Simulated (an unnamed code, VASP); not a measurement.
Two plane-wave programs on AlNi

File INCAR:

```
SYSTEM = AlNi
  ALGO = Fast
  EDIFF = 1E-6
  ENCUT = 520
  GGA = PE
  ISIF = 2
  ISMEAR = 0
  LASPH = .TRUE.
  LCHARG = .TRUE.
  LELF = .TRUE.
  LREAL = .FALSE.
  LVHAR = .TRUE.
  LWAVE = .FALSE.
  NBANDS = 21
  NELM = 60
  PREC = Accurate
  SIGMA = 0.15
```

The input KPOINTS:

```
k-points
0
G
  18 18 18
  0 0 0
```

Contents of POSCAR:

```
AlNi
1.0
   -2.8930835280      0.0000000000     -2.8930835280
    0.0000000000     -2.8930835280     -2.8930835280
   -2.8930835280     -2.8930835280      0.0000000000
Al Ni
2 2
Direct
    0.0000000000      0.0000000000      0.0091654818
    0.5000000000      0.5000000000      0.4908345182
    0.2500000000      0.2500000000      0.2500000000
    0.7500000000      0.7500000000      0.7500000000
```

Input for the unnamed code:

```yaml
crystal:
  lattice:
    - [-2.893083528, 0.0, -2.893083528]
    - [0.0, -2.893083528, -2.893083528]
    - [-2.893083528, -2.893083528, 0.0]
  atoms:
    - { symbol: Al, position: [0.0, 0.0, 0.0091654818] }
    - { symbol: Al, position: [0.5, 0.5, 0.4908345182] }
    - { symbol: Ni, position: [0.25, 0.25, 0.25] }
    - { symbol: Ni, position: [0.75, 0.75, 0.75] }
basis:
  ecutwfc: 420
kpoints:
  mp_grid: { grid: [18, 18, 18] }
hamiltonian:
  xc: pbe
scf:
  occupations: { method: gaussian, width: 0.15 }
output:
  forces: true
  stress: true
  eigenvalues: true
```

Change from the starting cell: mode 10 (327.7 1/cm) frozen in, largest displacement +0.037 Å.

Alike in both runs: task single point; functional PBE; k mesh 18 × 18 × 18; occupations gaussian, width 0.15 eV; no spin polarisation.

|  | VASP | unnamed code |
| --- | --- | --- |
| version | VASP 6.6.1 | unnamed code |
| potentials or method | VASP PAW PBE potentials, release 64 (Al, Ni) | scalar-relativistic, plane waves, PAW |
| plane-wave cutoff (eV) | 520 | 420 |
| valence electrons in the cell | 26 | 42 |

```tsv
	VASP	unnamed code	unnamed code less VASP
gap on the k mesh at the Fermi level (eV)	none	none	-
pressure (GPa)	0.7	0.1	-0.55
traceless stress, the component that is largest in VASP (GPa)	0.08	0.08	0.000
rms of the force components (eV/Å)	0.164	0.163	-0.0003
```

Atom by atom the forces differ by 0.000 eV/Å (rms over components). A gap of «none» marks a metal or a gap that the smearing closes. VASP's potentials hold 26 valence electrons a cell and the unnamed code's 42, so a difference there can come from the potentials and not from the codes.

Run times:

- unnamed code: 18 s of wall time on 2 threads of an Arm Neoverse V2, started by `dft run input.yaml --threads 2 --pin off --max-ram 5120MiB --backend cpu --events-out ev --progress --plain --runs-dir out`.

Each run was timed once on a host shared with other jobs, which can slow it. A time includes anything else that the run computed. The unnamed code was a development build.
